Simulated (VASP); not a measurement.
Wanted: the native input for a VASP 6.6.1 run.

```
Task                   : single point
Functional             : LDA
Potentials or basis    : VASP PAW LDA potentials, release 64 (Si)
Cutoff                 : 520 eV
k mesh                 : 2 × 2 × 2
Occupations            : gaussian, width 0.02 eV
Spin                   : no spin polarisation
Dipole correction      : no
Further INCAR settings : LREAL = Auto; ALGO = Normal; EDIFF = 1e-06; NBANDS = 48
```

The structure of Si (a cell with a defect) lies in POSCAR:

```
Si
1.0
    0.0000000000      5.4300000000      5.4300000000
    5.4300000000      0.0000000000      5.4300000000
    5.4300000000      5.4300000000      0.0000000000
Si
17
Direct
    0.0005605880      0.0009684141     -0.0012928292
    0.1220157127      0.1222975999      0.1280550433
    0.0004961525      0.0007233014      0.5003786780
    0.1251235290      0.1252278154      0.6250276527
   -0.0056224881      0.5021686115      0.0020236530
    0.1219249812      0.6284583203      0.1282421140
    0.0009053300      0.4988133803      0.5005784166
    0.1222056344      0.6282003041      0.6220512158
    0.5018370742     -0.0050786264      0.0018110065
    0.6281449630      0.1223367985      0.1280437220
    0.4987690824      0.0011268116      0.5003936007
    0.6280943468      0.1223899683      0.6219504206
    0.5020401415      0.5024125088      0.0017492957
    0.6250563347      0.6255956311      0.1248417598
    0.5021953285      0.5023188867      0.4941622933
    0.6285217497      0.6286350057      0.6216147818
    0.3751632394      0.3757254686      0.8749105755
```

The input as run:

INCAR

```
SYSTEM = Si
PREC     = Accurate       ! precision mode
ENCUT    = 520            ! plane-wave cutoff, eV
EDIFF    = 1E-6           ! SCF threshold, eV
ISMEAR   = 0              ! smearing method
SIGMA    = 0.02           ! smearing width, eV
LREAL    = Auto         
LASPH    = .TRUE.         ! aspherical terms in the spheres
NELM     = 80             ! most SCF steps
ALGO     = Normal         ! electronic algorithm
ISIF     = 2              ! what is computed and relaxed
LWAVE    = .FALSE.        ! write WAVECAR
LCHARG   = .FALSE.        ! write CHGCAR
GGA      = CA             ! functional
NBANDS   = 48             ! bands
```

KPOINTS

```
regular mesh
0
G
  2 2 2
  0 0 0
```

Potentials or basis: VASP PAW LDA potentials, release 64 (Si).

Command:

```sh
$ cat potpaw_LDA.64/Si/POTCAR > POTCAR
$ mpirun -np 1 vasp_std > vasp.out
```

It gave:

```yaml
Pressure: 1.8 GPa
Largest_force: 0.019 eV/Å
Band_gap_on_the_k_mesh: zero (band 34 reaches 6.81 eV, above the bottom of band 35 at 6.57 eV)
```

Caveat: the k points lie up to 0.50 Å⁻¹ apart.

Run time: 3.1 min on 1 thread of AMD EPYC 7R43 64-Core Processor (Zen 3), with other jobs on the host, peak memory 0.34 GiB.
